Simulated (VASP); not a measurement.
# P3In3 in VASP: relaxation of the atoms with PBE

Aim: the relaxation of the atoms of P3In3 with PBE.

All numbers are computed with VASP 6.6.1; they aren't measurements. Logs are shortened: lines on timing, memory, paths and dates and some standing lists are left out, and cuts for length are marked.

## 1. The cell of the first run

The cell holds a cluster in a box, 6 atoms: a = 13.000 Å, b = 13.300 Å, c = 13.600 Å, α = 90.00°, β = 90.00°, γ = 90.00°.

## 2. Relaxation of the atoms, PBE, collinear spin

Contents of INCAR:

```
PREC = Accurate
ENCUT = 520
EDIFF = 1E-6
ISMEAR = 0
SIGMA = 0.05
LREAL = F
LASPH = T
NELM = 150
ALGO = Normal
ISIF = 2
LWAVE = F
LCHARG = F
ISPIN = 2
MAGMOM = 0.4 0.4 0.4 0.4 0.4 0.4
LORBIT = 11
GGA = PE
IBRION = 2
NSW = 60
EDIFFG = -0.03
NCORE = 4
```

Contents of KPOINTS:

```
regular mesh
0
Gamma
  1 1 1
```

Contents of POSCAR:

```
InP
1.0
   13.0000000000      0.0000000000      0.0000000000
    0.0000000000     13.3000000000      0.0000000000
    0.0000000000      0.0000000000     13.6000000000
P In
3 3
Direct
    0.4421323666      0.4467049661      0.6688417663
    0.4460025386      0.6688569199      0.4455956009
    0.6747321027      0.4452978670      0.4408045007
    0.3280762772      0.5544091411      0.5603550645
    0.5565998763      0.3331509982      0.5558143504
    0.5549084968      0.5555980979      0.3413008564
```

Potentials or basis: VASP PAW PBE potentials, release 64 (P, In_d).

The run is started by

```
$ cat potpaw_PBE.64/P/POTCAR potpaw_PBE.64/In_d/POTCAR > POTCAR
$ mpirun -np 4 vasp_gam > vasp.out
```

OUTCAR:

```text
PREC = Accurate
   ENCUT = 520
   EDIFF = 1E-6
   ISMEAR = 0
   LREAL = F
   LASPH = T
   NELM = 150
   ISIF = 2
   ISPIN = 2
   LORBIT = 11
   GGA = PE
   IBRION = 2
   NSW = 60
   EDIFFG = -0.03

 ion  position               nearest neighbor table
   1  0.442  0.447  0.669-   4 2.54   5 2.62
   2  0.446  0.669  0.446-   6 2.51   4 2.67
   3  0.675  0.445  0.441-   6 2.53   5 2.65
   4  0.328  0.554  0.560-   1 2.54   2 2.67
   5  0.557  0.333  0.556-   1 2.62   3 2.65
   6  0.555  0.556  0.341-   2 2.51   3 2.53

  LATTYP: Found a simple orthorhombic cell.
 ALAT       =    13.0000000000
 B/A-ratio  =     1.0230769231
 C/A-ratio  =     1.0461538462

  Lattice vectors:

 A1 = (  13.0000000000,   0.0000000000,   0.0000000000)
 A2 = (   0.0000000000,  13.3000000000,   0.0000000000)
 A3 = (   0.0000000000,   0.0000000000,  13.6000000000)

Analysis of symmetry for initial positions (statically):
=====================================================================
 Subroutine PRICEL returns:
 Original cell was already a primitive cell.

 Routine SETGRP: Setting up the symmetry group for a
 simple orthorhombic supercell.

 Subroutine GETGRP returns: Found  1 space group operations
 (whereof  1 operations were pure point group operations)
 out of a pool of  8 trial point group operations.

The static configuration has the point symmetry C_1 .

Analysis of symmetry for dynamics (positions and initial velocities):
=====================================================================
 Subroutine PRICEL returns:
 Original cell was already a primitive cell.

 Routine SETGRP: Setting up the symmetry group for a
 simple orthorhombic supercell.

 Subroutine GETGRP returns: Found  1 space group operations
 (whereof  1 operations were pure point group operations)
 out of a pool of  8 trial point group operations.

The dynamic configuration has the point symmetry C_1 .

Analysis of structural, dynamic, and magnetic symmetry:
=====================================================================
 Subroutine PRICEL returns:
 Original cell was already a primitive cell.

 Routine SETGRP: Setting up the symmetry group for a
 simple orthorhombic supercell.

 Subroutine GETGRP returns: Found  1 space group operations
 (whereof  1 operations were pure point group operations)
 out of a pool of  8 trial point group operations.

The overall configuration has the point symmetry C_1 .

 Subroutine INISYM returns: Found  1 space group operations
 (whereof  1 operations are pure point group operations),
 and found     1 'primitive' translations

----------------------------------------------------------------------------------------

                                     Primitive cell

  volume of cell :    2351.4400

  direct lattice vectors                    reciprocal lattice vectors
    13.000000000  0.000000000  0.000000000     0.076923077  0.000000000  0.000000000
     0.000000000 13.300000000  0.000000000     0.000000000  0.075187970  0.000000000
     0.000000000  0.000000000 13.600000000     0.000000000  0.000000000  0.073529412

  length of vectors
    13.000000000 13.300000000 13.600000000     0.076923077  0.075187970  0.073529412

  position of ions in fractional coordinates (direct lattice)
     0.442132367  0.446704966  0.668841766
     0.446002539  0.668856920  0.445595601
     0.674732103  0.445297867  0.440804501
     0.328076277  0.554409141  0.560355065
     0.556599876  0.333150998  0.555814350
     0.554908497  0.555598098  0.341300856

  ion indices of the primitive-cell ions
   primitive index   ion index
                 1           1
                 2           2
                 3           3
                 4           4
                 5           5
                 6           6

----------------------------------------------------------------------------------------

 KPOINTS: regular mesh

Automatic generation of k-mesh.
 Grid dimensions read from file:
 generate k-points for:    1    1    1

 Generating k-lattice:

  Cartesian coordinates                     Fractional coordinates (reciprocal lattice)
     0.076923077  0.000000000  0.000000000     1.000000000  0.000000000  0.000000000
     0.000000000  0.075187970  0.000000000     0.000000000  1.000000000  0.000000000
     0.000000000  0.000000000  0.073529412     0.000000000  0.000000000  1.000000000

  Length of vectors
     0.076923077  0.075187970  0.073529412

  Shift w.r.t. Gamma in fractional coordinates (k-lattice)
     0.000000000  0.000000000  0.000000000

 Subroutine IBZKPT returns following result:
 ===========================================

 Found      1 irreducible k-points:

 Following reciprocal coordinates:
            Coordinates               Weight
  0.000000  0.000000  0.000000      1.000000
   k-points           NKPTS =      1   k-points in BZ     NKDIM =      1   number of bands    NBANDS=     33
   number of dos      NEDOS =    301   number of ions     NIONS =      6
   total plane-waves  NPLWV = ******
   dimension x,y,z NGX =    98 NGY =  100 NGZ =  108
   dimension x,y,z NGXF=   196 NGYF=  200 NGZF=  216
   ions per type =               3   3
   NGX,Y,Z   is equivalent  to a cutoff of  12.53, 12.50, 13.20 a.u.
   NGXF,Y,Z  is equivalent  to a cutoff of  25.06, 25.00, 26.40 a.u.
 SYSTEM =  unknown system
   PREC   = accura    normal or accurate (medium, high low for compatibility)
   ISTART =      0    job   : 0-new  1-cont  2-samecut
   ICHARG =      2    charge: 1-file 2-atom 10-const
   ISPIN  =      2    spin polarized calculation?
   LNONCOLLINEAR =      F non collinear calculations
   LSORBIT =      F    spin-orbit coupling
   LASPH  =      T    aspherical Exc in radial PAW
   ENCUT  =  520.0 eV  38.22 Ry    6.18 a.u.  24.17 24.73 25.29*2*pi/ulx,y,z
   NELM   =    150;   NELMIN=  2; NELMDL= -5     # of ELM steps
   EDIFF  = 0.1E-05   stopping-criterion for ELM
   LREAL  =      F    real-space projection
   EDIFFG = -.3E-01   stopping-criterion for IOM
   NSW    =     60    number of steps for IOM
   IBRION =      2    ionic relax: 0-MD 1-quasi-New 2-CG
   NFREE  =      1    steps in history (QN), initial steepest desc. (CG)
   ISIF   =      2    stress and relaxation
   ISYM   =      2    0-nonsym 1-usesym 2-fastsym
   POTIM  = 0.5000    time-step for ionic-motion
   TEBEG  =    0.0;   TEEND  =   0.0 temperature during run
   PSTRESS=    0.0 pullay stress
   NELECT =      54.0000    total number of electrons
   NUPDOWN=      -1.0000    fix difference up-down
   EMIN   =  10.00;   EMAX   =-10.00  energy-range for DOS
   EFERMI =   0.00;   METHOD = LEGACY
   ISMEAR =     0;   SIGMA  =   0.05  broadening in eV -4-tet -1-fermi 0-gaus
   EFERMI_NEDOS =   21; number of points for ismear=-14 and -15
   IALGO  =     38    algorithm
   IMIX   =      4    mixing-type and parameters
     AMIX     =   0.40;   BMIX     =  1.00
     AMIX_MAG =   1.60;   BMIX_MAG =  1.00
  volume/ion in A,a.u.               =     391.91      2644.72
  Fermi-wavevector in a.u.,A,eV,Ry     =   0.465330  0.879347  2.946102  0.216532
  Thomas-Fermi vector in A             =   1.454570
   LORBIT       =     11    0 simple, 1 ext, 2 COOP (PROOUT), +10 PAW based schemes
   GGA     = PE    functional components
   LHFCALC =     F    Hartree Fock is set to
   AEXX    =    0.0000 exact exchange contribution
   IVDW    =     0    specifies the selected vdW correction
   LEPSILON=     F    determine dielectric tensor
   LRPA    =     F    only Hartree local field effects (RPA)
 conjugate gradient relaxation of ions
 spin polarized calculation
 Gauss-broadening in eV      SIGMA  =   0.05
  energy-cutoff  :      520.00
  volume of cell :     2351.44
 maximum number of plane-waves:     31662
 NGX is ok and might be reduce to    98

--------------------------------------- Ionic step        1  -------------------------------------------

 number of electron      54.0000013 magnetization       2.0000086

 Free energy of the ion-electron system (eV)
  ---------------------------------------------------
  ext. energy  EPLUGINS =         0.00000000
  ---------------------------------------------------
  free energy    TOTEN  =       -17.16119866 eV

  energy without entropy =      -17.16119866  energy(sigma->0) =      -17.16119866

------------------------ aborting loop because EDIFF is reached ----------------------------------------

  FORCE on cell =-STRESS in cart. coord.  units (eV):
  Direction    XX          YY          ZZ          XY          YZ          ZX
  --------------------------------------------------------------------------------------
  -------------------------------------------------------------------------------------
  Total       -2.8526852     -2.6797193     -3.2692409     -0.1115207      0.9055403      1.2968453
  in kB       -1.9437058     -1.8258537     -2.2275302     -0.0759857      0.6169990      0.8836186
  external PRESSURE =      -1.9990299 kB  Pullay stress =       0.0000000 kB
[... 101 lines left out ...]
  FREE ENERGIE OF THE ION-ELECTRON SYSTEM (eV)
  ---------------------------------------------------
  free  energy   TOTEN  =       -17.5651981743 eV

  energy  without entropy=      -17.5651981331  energy(sigma->0) =      -17.56519815

[... ionic steps 4 to 29 ...]

--------------------------------------- Ionic step       30  -------------------------------------------

 number of electron      54.0000004 magnetization       0.0000000

------------------------ aborting loop because EDIFF is reached ----------------------------------------
[... 77 lines left out ...]
 number of electron      54.0000004 magnetization      -0.0000000

 number of electron      54.0000004 magnetization       0.0000000

 Free energy of the ion-electron system (eV)
  ---------------------------------------------------
  ext. energy  EPLUGINS =         0.00000000
  ---------------------------------------------------
  free energy    TOTEN  =       -19.14559008 eV

  energy without entropy =      -19.14559008  energy(sigma->0) =      -19.14559008

 E-fermi :  -4.2020     XC(G=0):  -1.2542

 val. band max:       -4.4320359034   @ k =   0.0000   0.0000   0.0000
 cond. band min:      -3.9341160317   @ k =   0.0000   0.0000   0.0000
 fundamental gap:      0.4979198716
 Fermi energy:        -4.2019726509

 spin component 1

 k-point     1 :       0.0000    0.0000    0.0000
  band No.  band energies     occupation
      1     -19.2120      1.00000
      2     -19.0577      1.00000
      3     -19.0546      1.00000
      4     -19.0390      1.00000
      5     -18.9873      1.00000
      6     -18.9363      1.00000
[... 25 lines left out ...]
     32      -1.3785      0.00000
     33      -1.1376      0.00000
 Fermi energy:        -4.2019726509

 spin component 2

 k-point     1 :       0.0000    0.0000    0.0000
  band No.  band energies     occupation
      1     -19.2120      1.00000
      2     -19.0577      1.00000
      3     -19.0546      1.00000
      4     -19.0390      1.00000
      5     -18.9873      1.00000
      6     -18.9363      1.00000
[... 58 lines left out ...]
  FREE ENERGIE OF THE ION-ELECTRON SYSTEM (eV)
  ---------------------------------------------------
  free  energy   TOTEN  =       -19.1455900759 eV

  energy  without entropy=      -19.1455900758  energy(sigma->0) =      -19.14559008

 reached required accuracy - stopping structural energy minimisation

 total charge

# of ion       s       p       d       tot
------------------------------------------
    1        1.099   1.341   0.000   2.440
    2        1.099   1.341   0.000   2.440
    3        1.100   1.341   0.000   2.440
    4        0.948   0.612   9.864  11.424
    5        0.949   0.607   9.864  11.420
    6        0.949   0.612   9.864  11.424
--------------------------------------------------
tot          6.145   5.853  29.591  41.589

 magnetization (x)

# of ion       s       p       d       tot
------------------------------------------
    1       -0.000   0.000   0.000   0.000
    2        0.000   0.000   0.000   0.000
    3        0.000   0.000   0.000   0.000
    4       -0.000  -0.000   0.000  -0.000
    5        0.000   0.000   0.000   0.000
    6       -0.000  -0.000   0.000  -0.000
--------------------------------------------------
tot          0.000   0.000   0.000   0.000
```

Run time: 60 min. Hardware: 4 MPI ranks of Oxide Virtual Turin-like, shared host; peak memory 0.81 GiB.

Results:

| Property | Result |
| --- | --- |
| Free energy | -19.1456 eV |
| Energy gained by relaxing | 330.7 meV/atom |
| Ionic steps | 32 |
| Largest force after relaxing | 0.027 eV/Å |
| Gap between the frontier levels | 0.50 eV |
| Net moment | 0.00 μB per cell |
| Valence electrons inside the program's atomic spheres | P 2.44; In 11.42 |

Forces in eV/Å, atoms in the order of the input:
```
P    0.008 -0.014 -0.002
P    0.016  0.001  0.019
P   -0.003 -0.010  0.004
In  -0.004 -0.004 -0.019
In  -0.002  0.018  0.018
In  -0.016  0.009 -0.020
```

Step by step:
```
step  energy change (eV)  largest force (eV/Å)  pressure (GPa)
   1              0.0000                1.0507           -0.20
   2             -0.1847                0.8845           -0.13
   3             -0.4040                0.9659            0.08
   4             -0.5455                0.8020            0.10
   5             -0.8002                1.3823            0.07
   6             -1.0635                2.1873           -0.03
   7             -1.0984                2.0903           -0.04
   8             -1.1493                1.7749           -0.08
   9             -1.1929                1.7290           -0.09
  10             -1.3129                1.6031           -0.11
  11             -1.5030                1.4058           -0.13
  12             -1.6509                1.2964           -0.11
  13             -1.7365                1.0861           -0.09
  14             -1.7990                0.9586           -0.05
  15             -1.8616                0.7254           -0.04
  16             -1.9289                0.4883           -0.01
  17             -1.9451                0.2249           -0.01
  18             -1.9475                0.2830            0.00
  19             -1.9594                0.1852            0.00
  20             -1.9633                0.3318            0.01
  21             -1.9738                0.1961            0.01
  22             -1.9784                0.2544            0.00
  23             -1.9810                0.1941            0.00
  24             -1.9818                0.0811            0.00
  25             -1.9829                0.0436            0.00
  26             -1.9831                0.0759            0.00
  27             -1.9836                0.0613            0.00
  28             -1.9836                0.0651            0.00
  29             -1.9840                0.0367           -0.01
  30             -1.9841                0.0349            0.00
  31             -1.9841                0.0445            0.00
  32             -1.9844                0.0272            0.00
```

Final structure:
```yaml
crystal:
  lattice:
    - [13.00000, 0.00000, 0.00000]
    - [0.00000, 13.30000, 0.00000]
    - [0.00000, 0.00000, 13.60000]
  atoms:
    - { symbol: P, position: [0.41220, 0.41544, 0.66792] }
    - { symbol: P, position: [0.41671, 0.67349, 0.42127] }
    - { symbol: P, position: [0.67231, 0.41291, 0.41691] }
    - { symbol: In, position: [0.38566, 0.55486, 0.55472] }
    - { symbol: In, position: [0.56075, 0.39413, 0.56005] }
    - { symbol: In, position: [0.55484, 0.55318, 0.39184] }
```

Caveat: semilocal functionals underestimate gaps, and a narrow one can read as zero; spin-orbit coupling is left out, which moves the levels of the heavy elements.
